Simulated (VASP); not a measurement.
Here is a VASP 6.6.1 calculation.

The input POSCAR:

```
NaF
1.0
    0.0000000000      2.5312613597      2.5312613597
    2.5312613597      0.0000000000      2.5312613597
    2.5312613597      2.5312613597      0.0000000000
Na F
1 1
Direct
    0.0000000000      0.0000000000      0.0000000000
    0.2500000000      0.2500000000      0.2500000000
```

File INCAR.step1:

```
PREC = Accurate
ENCUT = 500
EDIFF = 1E-8
ISMEAR = 0
SIGMA = 0.01
LREAL = F
LASPH = T
NELM = 60
ALGO = Normal
LWAVE = T
LCHARG = F
METAGGA = R2SCAN
LMIXTAU = T
```

File INCAR.step2:

```
PREC = Accurate
ENCUT = 500
EDIFF = 1E-8
ISMEAR = 0
SIGMA = 0.01
LREAL = F
LASPH = T
NELM = 1
ALGO = Exact
LWAVE = T
LCHARG = F
METAGGA = R2SCAN
LMIXTAU = T
NBANDS = 51
LOPTICS = T
ISTART = 1
```

INCAR.step3

```
PREC = Accurate
ENCUT = 500
EDIFF = 1E-8
ISMEAR = 0
SIGMA = 0.01
LREAL = F
LASPH = T
ALGO = EVGW0
LWAVE = F
LCHARG = F
METAGGA = R2SCAN
LMIXTAU = T
NELMGW = 1
NBANDS = 51
ENCUTGW = 150.0
NOMEGA = 48
PRECFOCK = Fast
ISTART = 1
NBANDSGW = 16
```

The input KPOINTS:

```
Automatic mesh
0
Gamma
  6 6 6
```

Potentials or basis: VASP PAW PBE potentials, release 64 (Na_sv_GW, F_GW).

The run is started by

```sh
$ cat potpaw_PBE.64/Na_sv_GW/POTCAR potpaw_PBE.64/F_GW/POTCAR > POTCAR
$ cp INCAR.step1 INCAR
$ mpirun -np 1 vasp_std > vasp.out
$ cp INCAR.step2 INCAR
$ mpirun -np 1 vasp_std > vasp.out
$ cp INCAR.step3 INCAR
$ mpirun -np 1 vasp_std > vasp.out
```

Q: Predict the quasiparticle gap.

A: 10.01 eV.

Q: Estimate the least direct quasiparticle gap.

A: 10.01 eV.

Q: Estimate the band gap on the k mesh, mean-field level.

A: 6.12 eV, direct.

Caveat: bands, screening cutoff and mesh are small and nothing is extrapolated, so the quasiparticle values aren't converged.

The VASP run behind this (2 atoms in its input) took 17 min (wall time) on one MPI rank of AMD EPYC 7R13. The host was shared with other jobs.
